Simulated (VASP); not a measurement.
# Rb2Ge (F-43m) in VASP: a series of runs

The runs below take Rb2Ge through relaxation of cell and atoms, single point, with PBE.

All numbers are computed with VASP 6.6.1; they aren't measurements. Logs are shortened: lines on timing, memory, paths and dates and some standing lists are left out, and cuts for length are marked.

## (1) The cell of the first run

Symmetry: F-43m, No. 216, cubic system. The conventional cell has a = 7.447 Å, b = 7.447 Å, c = 7.447 Å, α = 90.00°, β = 90.00°, γ = 90.00°. Rb (site symmetry -43m) has 4 Ge at 3.22 Å and 4 Rb at 3.22 Å within 4.2 Å. Within 4.2 Å of Rb (site symmetry -43m) lie 4 Rb at 3.22 Å and 6 Ge at 3.72 Å. Within 4.2 Å of Ge (site symmetry -43m) lie 10 Rb at 3.22 to 3.72 Å.

The cell was generated, and may not be a known phase.

## (2) Relaxation of cell and atoms, PBE

Input file INCAR:

```
PREC     = Accurate       # precision mode
ENCUT    = 500            # plane-wave cutoff, eV
EDIFF    = 1E-7           # SCF threshold, eV
ISMEAR   = 0              # smearing method
SIGMA    = 0.2            # smearing width, eV
LREAL    = F              # projectors in reciprocal space
LASPH    = T              # aspherical terms in the spheres
NELM     = 120            # most SCF steps
ALGO     = Normal         # electronic algorithm
ISIF     = 3              # what is computed and relaxed
LWAVE    = F              # write WAVECAR
LCHARG   = F              # write CHGCAR
GGA      = PE             # functional
IBRION   = 2              # ionic algorithm
NSW      = 36             # ionic steps
EDIFFG   = -0.08          # ionic threshold
GGA_COMPAT= F            
NELMIN   = 4
```

Input file KPOINTS:

```
Automatic mesh
0
Gamma
  5 5 5
```

Input file POSCAR:

```
Rb2Ge
1.0
    0.0000000000      3.7234691500      3.7234691500
    3.7234691500      0.0000000000      3.7234691500
    3.7234691500      3.7234691500      0.0000000000
Rb Ge
2 1
Direct
    0.0000000000      0.0000000000      0.0000000000
    0.2500000000      0.2500000000      0.2500000000
    0.7500000000      0.7500000000      0.7500000000
```

Potentials or basis: VASP PAW PBE potentials, release 64 (Rb_sv, Ge_d).

The run is started by

```console
$ cat potpaw_PBE.64/Rb_sv/POTCAR potpaw_PBE.64/Ge_d/POTCAR > POTCAR
$ mpirun -np 1 vasp_std > vasp.out
```

OUTCAR:

```text
PREC = Accurate
   ENCUT = 500
   EDIFF = 1E-7
   ISMEAR = 0
   LREAL = F
   LASPH = T
   NELM = 120
   ISIF = 3
   GGA = PE
   IBRION = 2
   NSW = 36
   EDIFFG = -0.08
   NELMIN = 4

 ion  position               nearest neighbor table
   1  0.000  0.000  0.000-   3 3.22   3 3.22   3 3.22   2 3.22   3 3.22   2 3.22   2 3.22   2 3.22

   2  0.250  0.250  0.250-   1 3.22   1 3.22   1 3.22   1 3.22   3 3.72   3 3.72   3 3.72   3 3.72
                             3 3.72   3 3.72
   3  0.750  0.750  0.750-   1 3.22   1 3.22   1 3.22   1 3.22   2 3.72   2 3.72   2 3.72   2 3.72
                             2 3.72   2 3.72

  LATTYP: Found a face centered cubic cell.
 ALAT       =     7.4469383000

  Lattice vectors:

 A1 = (   0.0000000000,   3.7234691500,   3.7234691500)
 A2 = (   3.7234691500,   0.0000000000,   3.7234691500)
 A3 = (   3.7234691500,   3.7234691500,   0.0000000000)

Analysis of symmetry for initial positions (statically):
=====================================================================
 Subroutine PRICEL returns:
 Original cell was already a primitive cell.

 Routine SETGRP: Setting up the symmetry group for a
 face centered cubic supercell.

 Subroutine GETGRP returns: Found 24 space group operations
 (whereof 24 operations were pure point group operations)
 out of a pool of 48 trial point group operations.

The static configuration has the point symmetry T_d .

Analysis of symmetry for dynamics (positions and initial velocities):
=====================================================================
 Subroutine PRICEL returns:
 Original cell was already a primitive cell.

 Routine SETGRP: Setting up the symmetry group for a
 face centered cubic supercell.

 Subroutine GETGRP returns: Found 24 space group operations
 (whereof 24 operations were pure point group operations)
 out of a pool of 48 trial point group operations.

The dynamic configuration has the point symmetry T_d .

 Subroutine INISYM returns: Found 24 space group operations
 (whereof 24 operations are pure point group operations),
 and found     1 'primitive' translations

----------------------------------------------------------------------------------------

                                     Primitive cell

  volume of cell :     103.2460

  direct lattice vectors                    reciprocal lattice vectors
     0.000000000  3.723469150  3.723469150    -0.134283374  0.134283374  0.134283374
     3.723469150  0.000000000  3.723469150     0.134283374 -0.134283374  0.134283374
     3.723469150  3.723469150  0.000000000     0.134283374  0.134283374 -0.134283374

  length of vectors
     5.265780571  5.265780571  5.265780571     0.232585626  0.232585626  0.232585626

  position of ions in fractional coordinates (direct lattice)
     0.000000000  0.000000000  0.000000000
     0.250000000  0.250000000  0.250000000
     0.750000000  0.750000000  0.750000000

  ion indices of the primitive-cell ions
   primitive index   ion index
                 1           1
                 2           2
                 3           3

----------------------------------------------------------------------------------------

 KPOINTS: Automatic mesh

Automatic generation of k-mesh.
 Grid dimensions read from file:
 generate k-points for:    5    5    5

 Generating k-lattice:

  Cartesian coordinates                     Fractional coordinates (reciprocal lattice)
    -0.026856675  0.026856675  0.026856675     0.200000000  0.000000000  0.000000000
     0.026856675 -0.026856675  0.026856675     0.000000000  0.200000000  0.000000000
     0.026856675  0.026856675 -0.026856675     0.000000000  0.000000000  0.200000000

  Length of vectors
     0.046517125  0.046517125  0.046517125

  Shift w.r.t. Gamma in fractional coordinates (k-lattice)
     0.000000000  0.000000000  0.000000000

 Subroutine IBZKPT returns following result:
 ===========================================

 Found     10 irreducible k-points:

 Following reciprocal coordinates:
            Coordinates               Weight
  0.000000  0.000000  0.000000      1.000000
  0.200000  0.000000  0.000000      8.000000
  0.400000  0.000000  0.000000      8.000000
  0.200000  0.200000  0.000000      6.000000
  0.400000  0.200000  0.000000     24.000000
 -0.400000  0.200000  0.000000     24.000000
 -0.200000  0.200000  0.000000     12.000000
  0.400000  0.400000  0.000000      6.000000
 -0.400000  0.400000  0.000000     12.000000
 -0.400000  0.400000  0.200000     24.000000
   k-points           NKPTS =     10   k-points in BZ     NKDIM =     10   number of bands    NBANDS=     20
   number of dos      NEDOS =    301   number of ions     NIONS =      3
   total plane-waves  NPLWV =  64000
   dimension x,y,z NGX =    40 NGY =   40 NGZ =   40
   dimension x,y,z NGXF=    80 NGYF=   80 NGZF=   80
   ions per type =               2   1
   NGX,Y,Z   is equivalent  to a cutoff of  12.63, 12.63, 12.63 a.u.
   NGXF,Y,Z  is equivalent  to a cutoff of  25.26, 25.26, 25.26 a.u.
 SYSTEM =  unknown system
   PREC   = accura    normal or accurate (medium, high low for compatibility)
   ISTART =      0    job   : 0-new  1-cont  2-samecut
   ICHARG =      2    charge: 1-file 2-atom 10-const
   ISPIN  =      1    spin polarized calculation?
   LNONCOLLINEAR =      F non collinear calculations
   LSORBIT =      F    spin-orbit coupling
   LASPH  =      T    aspherical Exc in radial PAW
   ENCUT  =  500.0 eV  36.75 Ry    6.06 a.u.   9.60  9.60  9.60*2*pi/ulx,y,z
   NELM   =    120;   NELMIN=  4; NELMDL= -5     # of ELM steps
   EDIFF  = 0.1E-06   stopping-criterion for ELM
   LREAL  =      F    real-space projection
   EDIFFG = -.8E-01   stopping-criterion for IOM
   NSW    =     36    number of steps for IOM
   IBRION =      2    ionic relax: 0-MD 1-quasi-New 2-CG
   NFREE  =      1    steps in history (QN), initial steepest desc. (CG)
   ISIF   =      3    stress and relaxation
   ISYM   =      2    0-nonsym 1-usesym 2-fastsym
   POTIM  = 0.5000    time-step for ionic-motion
   TEBEG  =    0.0;   TEEND  =   0.0 temperature during run
   PSTRESS=    0.0 pullay stress
   NELECT =      32.0000    total number of electrons
   NUPDOWN=      -1.0000    fix difference up-down
   EMIN   =  10.00;   EMAX   =-10.00  energy-range for DOS
   EFERMI =   0.00;   METHOD = LEGACY
   ISMEAR =     0;   SIGMA  =   0.20  broadening in eV -4-tet -1-fermi 0-gaus
   EFERMI_NEDOS =   21; number of points for ismear=-14 and -15
   IALGO  =     38    algorithm
   IMIX   =      4    mixing-type and parameters
     AMIX     =   0.40;   BMIX     =  1.00
     AMIX_MAG =   1.60;   BMIX_MAG =  1.00
  volume/ion in A,a.u.               =      34.42       232.25
  Fermi-wavevector in a.u.,A,eV,Ry     =   1.107900  2.093627 16.700355  1.227441
  Thomas-Fermi vector in A             =   2.244420
   LORBIT       =      0    0 simple, 1 ext, 2 COOP (PROOUT), +10 PAW based schemes
   GGA     = PE    functional components
   LHFCALC =     F    Hartree Fock is set to
   AEXX    =    0.0000 exact exchange contribution
   IVDW    =     0    specifies the selected vdW correction
   LEPSILON=     F    determine dielectric tensor
   LRPA    =     F    only Hartree local field effects (RPA)
 conjugate gradient relaxation of ions
 non-spin polarized calculation
 Gauss-broadening in eV      SIGMA  =   0.20
  energy-cutoff  :      500.00
  volume of cell :      103.25
 maximum number of plane-waves:      2685
 NGX is ok and might be reduce to    40

--------------------------------------- Ionic step        1  -------------------------------------------

 number of electron      32.0000012 magnetization

 Free energy of the ion-electron system (eV)
  ---------------------------------------------------
  ext. energy  EPLUGINS =         0.00000000
  ---------------------------------------------------
  free energy    TOTEN  =        -4.31881085 eV

  energy without entropy =       -4.18595303  energy(sigma->0) =       -4.25238194

------------------------ aborting loop because EDIFF is reached ----------------------------------------

  FORCE on cell =-STRESS in cart. coord.  units (eV):
  Direction    XX          YY          ZZ          XY          YZ          ZX
  --------------------------------------------------------------------------------------
  -------------------------------------------------------------------------------------
  Total        3.8392431      3.8392431      3.8392431      0.0000000      0.0000000      0.0000000
  in kB       59.5775891     59.5775891     59.5775891      0.0000000      0.0000000      0.0000000
  external PRESSURE =      59.5775891 kB  Pullay stress =       0.0000000 kB

 VOLUME and BASIS-vectors are now :
 -----------------------------------------------------------------------------
  energy-cutoff  :      500.00
  volume of cell :      103.25
      direct lattice vectors                 reciprocal lattice vectors
     0.000000000  3.723469150  3.723469150    -0.134283374  0.134283374  0.134283374
     3.723469150  0.000000000  3.723469150     0.134283374 -0.134283374  0.134283374
     3.723469150  3.723469150  0.000000000     0.134283374  0.134283374 -0.134283374
[... 75 lines left out ...]
 POSITION                                       TOTAL-FORCE (eV/Angst)
 -----------------------------------------------------------------------------------
      0.00000      0.00000      0.00000         0.000000      0.000000      0.000000
      2.06150      2.06150      2.06150         0.000000      0.000000      0.000000
      6.18449      6.18449      6.18449        -0.000000     -0.000000     -0.000000
 -----------------------------------------------------------------------------------
    total drift:                                0.000000      0.000000      0.000000

  FREE ENERGIE OF THE ION-ELECTRON SYSTEM (eV)
  ---------------------------------------------------
  free  energy   TOTEN  =        -4.9300419243 eV

  energy  without entropy=       -4.7704087633  energy(sigma->0) =       -4.85022534

--------------------------------------- Ionic step        4  -------------------------------------------

 number of electron      32.0000012 magnetization

 Free energy of the ion-electron system (eV)
  ---------------------------------------------------
  ext. energy  EPLUGINS =         0.00000000
  ---------------------------------------------------
  free energy    TOTEN  =        -4.94613473 eV

  energy without entropy =       -4.78344279  energy(sigma->0) =       -4.86478876

 E-fermi :   0.5657     XC(G=0):  -7.0015

 val. band max:        0.5554885481   @ k =  -0.4000   0.4000   0.2000
 cond. band min:       0.5725318869   @ k =   0.4000   0.0000   0.0000
 fundamental gap:      0.0170433388
 Fermi energy:         0.5656781728

 k-point     1 :       0.0000    0.0000    0.0000
  band No.  band energies     occupation
      1     -27.7500      2.00000
      2     -27.3579      2.00000
      3     -23.3974      2.00000
      4     -23.3974      2.00000
      5     -23.3974      2.00000
      6     -23.3971      2.00000
[... 12 lines left out ...]
     19       3.5904      0.00000
     20       3.5904      0.00000
[... 227 lines left out ...]
 POSITION                                       TOTAL-FORCE (eV/Angst)
 -----------------------------------------------------------------------------------
      0.00000      0.00000      0.00000         0.000000      0.000000      0.000000
      2.09982      2.09982      2.09982         0.000000      0.000000      0.000000
      6.29945      6.29945      6.29945        -0.000000     -0.000000     -0.000000
 -----------------------------------------------------------------------------------
    total drift:                                0.000000      0.000000      0.000000

  FREE ENERGIE OF THE ION-ELECTRON SYSTEM (eV)
  ---------------------------------------------------
  free  energy   TOTEN  =        -4.9461347331 eV

  energy  without entropy=       -4.7834427853  energy(sigma->0) =       -4.86478876

 reached required accuracy - stopping structural energy minimisation
```

Run time: 93 s. Hardware: 1 thread of Intel Xeon (Emerald Rapids), shared host; peak memory 0.25 GiB.

Results:

```
Free energy                           : -4.9461 eV
Relaxed volume                        : 49.38 Å³/atom
Relaxed cell                          : a = 5.939 Å, b = 5.939 Å, c = 5.939 Å, α = 60.00°, β = 60.00°, γ = 60.00°
Space group after relaxing (to 0.1 Å) : F-43m (No. 216)
Energy gained by relaxing             : 209.1 meV/atom
Ionic steps                           : 4
Pressure after relaxing               : 0.1 GPa
Band gap on the k mesh                : zero (bands 16 and 17 overlap by 0.22 eV)
```

Step by step:
```csv
step,energy change (eV),largest force (eV/Å),pressure (GPa),volume (Å³)
1,0.0000,0.0000,5.96,103.25
2,-0.4807,0.0000,2.11,123.57
3,-0.6112,0.0000,0.58,140.17
4,-0.6273,0.0000,0.11,148.14
```

Final structure:
```
CELL_PARAMETERS angstrom
0.00000 4.19964 4.19964
4.19964 0.00000 4.19964
4.19964 4.19964 0.00000
ATOMIC_POSITIONS crystal
Rb 0.00000 0.00000 0.00000
Rb 0.25000 0.25000 0.25000
Ge 0.75000 0.75000 0.75000
```

Caveat: the volume moved by over 15 % at a fixed basis, so the end points are rough.

## (3) Relaxation of cell and atoms, PBE

This run uses another cell than the first one, of 32.33 Å³/atom.

Input file INCAR:

```
SYSTEM = Rb2Ge
PREC = Accurate
ENCUT = 500
EDIFF = 1E-7
ISMEAR = 0
SIGMA = 0.2
LREAL = .False.
LASPH = .True.
NELM = 120
ALGO = Normal
ISIF = 3
LWAVE = .False.
LCHARG = .False.
GGA = PE
IBRION = 2
NSW = 36
EDIFFG = -0.08
GGA_COMPAT = .False.
NELMIN = 4
```

Input file KPOINTS:

```
Automatic mesh
0
Gamma
  5 5 5
  0 0 0
```

Input file POSCAR:

```
Rb2Ge
1.0
    0.0000000000      3.6468065800      3.6468065800
    3.6468065800      0.0000000000      3.6468065800
    3.6468065800      3.6468065800      0.0000000000
Rb Ge
2 1
Direct
    0.2500000000      0.2500000000      0.2500000000
    0.5000000000      0.5000000000      0.5000000000
    0.0000000000      0.0000000000      0.0000000000
```

Potentials or basis: VASP PAW PBE potentials, release 64 (Rb_sv, Ge_d).

The run is started by

```console
$ cat potpaw_PBE.64/Rb_sv/POTCAR potpaw_PBE.64/Ge_d/POTCAR > POTCAR
$ mpirun -np 1 vasp_std > vasp.out
```

OUTCAR:

```text
SYSTEM = Rb2Ge
   PREC = Accurate
   ENCUT = 500
   EDIFF = 1E-7
   ISMEAR = 0
   LREAL = .False.
   LASPH = .True.
   NELM = 120
   ISIF = 3
   GGA = PE
   IBRION = 2
   NSW = 36
   EDIFFG = -0.08
   NELMIN = 4

 ion  position               nearest neighbor table
   1  0.250  0.250  0.250-   3 3.16   3 3.16   3 3.16   2 3.16   3 3.16   2 3.16   2 3.16   2 3.16

   2  0.500  0.500  0.500-   1 3.16   1 3.16   1 3.16   1 3.16   3 3.65   3 3.65   3 3.65   3 3.65
                             3 3.65   3 3.65
   3  0.000  0.000  0.000-   1 3.16   1 3.16   1 3.16   1 3.16   2 3.65   2 3.65   2 3.65   2 3.65
                             2 3.65   2 3.65

  LATTYP: Found a face centered cubic cell.
 ALAT       =     7.2936131600

  Lattice vectors:

 A1 = (   0.0000000000,   3.6468065800,   3.6468065800)
 A2 = (   3.6468065800,   0.0000000000,   3.6468065800)
 A3 = (   3.6468065800,   3.6468065800,   0.0000000000)

Analysis of symmetry for initial positions (statically):
=====================================================================
 Subroutine PRICEL returns:
 Original cell was already a primitive cell.

 Routine SETGRP: Setting up the symmetry group for a
 face centered cubic supercell.

 Subroutine GETGRP returns: Found 24 space group operations
[... 144 lines left out ...]
--------------------------------------- Ionic step        1  -------------------------------------------

 number of electron      31.9999985 magnetization

 Free energy of the ion-electron system (eV)
  ---------------------------------------------------
  ext. energy  EPLUGINS =         0.00000000
  ---------------------------------------------------
  free energy    TOTEN  =        -4.04867405 eV

  energy without entropy =       -3.92499948  energy(sigma->0) =       -3.98683677

------------------------ aborting loop because EDIFF is reached ----------------------------------------

  FORCE on cell =-STRESS in cart. coord.  units (eV):
  Direction    XX          YY          ZZ          XY          YZ          ZX
  --------------------------------------------------------------------------------------
  -------------------------------------------------------------------------------------
  Total        4.7841840      4.7841840      4.7841840      0.0000000      0.0000000      0.0000000
  in kB       79.0224103     79.0224103     79.0224103      0.0000000      0.0000000      0.0000000
  external PRESSURE =      79.0224103 kB  Pullay stress =       0.0000000 kB
[... 135 lines left out ...]
--------------------------------------- Ionic step        5  -------------------------------------------

 number of electron      32.0000014 magnetization

 Free energy of the ion-electron system (eV)
  ---------------------------------------------------
  ext. energy  EPLUGINS =         0.00000000
  ---------------------------------------------------
  free energy    TOTEN  =        -4.94319677 eV

  energy without entropy =       -4.77871850  energy(sigma->0) =       -4.86095764

 E-fermi :   0.4631     XC(G=0):  -6.8850

 val. band max:        0.4485343905   @ k =  -0.4000   0.4000   0.2000
 cond. band min:       0.4749447289   @ k =  -0.2000   0.2000   0.0000
 fundamental gap:      0.0264103383
 Fermi energy:         0.4630939745

 k-point     1 :       0.0000    0.0000    0.0000
  band No.  band energies     occupation
      1     -27.8902      2.00000
      2     -27.4954      2.00000
      3     -23.5197      2.00000
      4     -23.5197      2.00000
      5     -23.5197      2.00000
      6     -23.5193      2.00000
[... 249 lines left out ...]
  FREE ENERGIE OF THE ION-ELECTRON SYSTEM (eV)
  ---------------------------------------------------
  free  energy   TOTEN  =        -4.9431967737 eV

  energy  without entropy=       -4.7787184998  energy(sigma->0) =       -4.86095764

 reached required accuracy - stopping structural energy minimisation
```

Run time: 3.6 min. Hardware: 1 thread of Intel Xeon 8481C, shared host; peak memory 0.25 GiB.

Results:

```yaml
Free_energy: -4.9432 eV
Relaxed_volume: 51.12 Å³/atom
Relaxed_cell: a = 6.008 Å, b = 6.008 Å, c = 6.008 Å, α = 60.00°, β = 60.00°, γ = 60.00°
Space_group_after_relaxing_to_0.1_Å: F-43m (No. 216)
Energy_gained_by_relaxing: 298.2 meV/atom
Ionic_steps: 5
Pressure_after_relaxing: -0.1 GPa
Band_gap_on_the_k_mesh: zero (bands 16 and 17 overlap by 0.22 eV)
```

Step by step:
```csv
step,energy change (eV),largest force (eV/Å),pressure (GPa),volume (Å³)
1,0.0000,0.0000,7.90,97.00
2,-0.7129,0.0000,2.42,121.15
3,-0.8687,0.0000,0.74,137.95
4,-0.8251,0.0000,-0.79,176.06
5,-0.8945,0.0000,-0.12,153.37
```

Final structure:
```yaml
crystal:
  lattice:
    - [0.00000, 4.24849, 4.24849]
    - [4.24849, 0.00000, 4.24849]
    - [4.24849, 4.24849, 0.00000]
  atoms:
    - { symbol: Rb, position: [0.25000, 0.25000, 0.25000] }
    - { symbol: Rb, position: [0.50000, 0.50000, 0.50000] }
    - { symbol: Ge, position: [0.00000, 0.00000, 0.00000] }
```

Caveat: the volume moved by over 15 % at a fixed basis, so the end points are rough.

[end of part 1 of 2]

The gap in the log of VASP goes by the Fermi energy; the results here count the filled bands.